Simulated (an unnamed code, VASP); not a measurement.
Two plane-wave programs on Sr

The input INCAR:

```
ALGO = Normal
EDIFF = 1E-6
ENCUT = 500
GGA = PS
GGA_COMPAT = False
ISIF = 2
ISMEAR = -1
IVDW = 13
LASPH = True
LCHARG = True
LELF = True
LREAL = False
LVHAR = True
LWAVE = False
NBANDS = 11
NELM = 120
PREC = Accurate
SIGMA = 0.05
```

KPOINTS

```
k-points
0
Gamma
  11 11 11
```

The input POSCAR:

```
Sr
1.0
    0.0000000000      2.6035175856      2.6035175856
    2.6035175856      0.0000000000      2.6035175856
    2.6035175856      2.6035175856      0.0000000000
Sr
1
Direct
    0.0000000000      0.0000000000      0.0000000000
```

Input for the unnamed code:

```yaml
crystal:
  lattice:
    - [0.0, 2.6035175856, 2.6035175856]
    - [2.6035175856, 0.0, 2.6035175856]
    - [2.6035175856, 2.6035175856, 0.0]
  atoms:
    - { symbol: Sr, position: [0.0, 0.0, 0.0] }
kpoints:
  mp_grid: { grid: [11, 11, 11] }
scf:
  occupations: { method: fermi_dirac, width: 0.05 }
hamiltonian:
  xc: pbesol
  pseudopotentials: { kind: paw }
  dispersion: d4
output:
  forces: true
  stress: true
  eigenvalues: true
  populations: true
```

Alike in both runs: task single point; functional PBEsol; dispersion D4; k mesh 11 × 11 × 11; occupations fermi-dirac, width 0.05 eV; no spin polarisation.

```csv
,VASP,unnamed code
version,VASP 6.6.1,unnamed code
potentials or method,"VASP PAW PBE potentials, release 64 (Sr_sv)","PAW with the unnamed code's default frozen-core files, scalar-relativistic"
plane-wave cutoff (eV),500,420
valence electrons in the cell,10,10
```

```csv
,VASP,unnamed code,unnamed code less VASP
gap on the k mesh at the Fermi level (eV),none,none,-
pressure (GPa),8.4,8.3,-0.05
```

VASP's potentials were made for PBE, not for PBEsol. A gap of «none» marks a metal or a gap that the smearing closes.

Time and hardware:

- unnamed code: 0.85 s of wall time on 1 thread of an Intel Xeon 6975P-C (Granite Rapids), started by `dft run input.yaml --threads 1 --pin off --max-ram 2048MiB --backend cpu --events-out ev --progress --plain --runs-dir out`.

Each time is that of a single run on a shared host, so it is rough. A run may also have computed things that aren't shown. The unnamed code was a development build. These times show the scale of the cost.
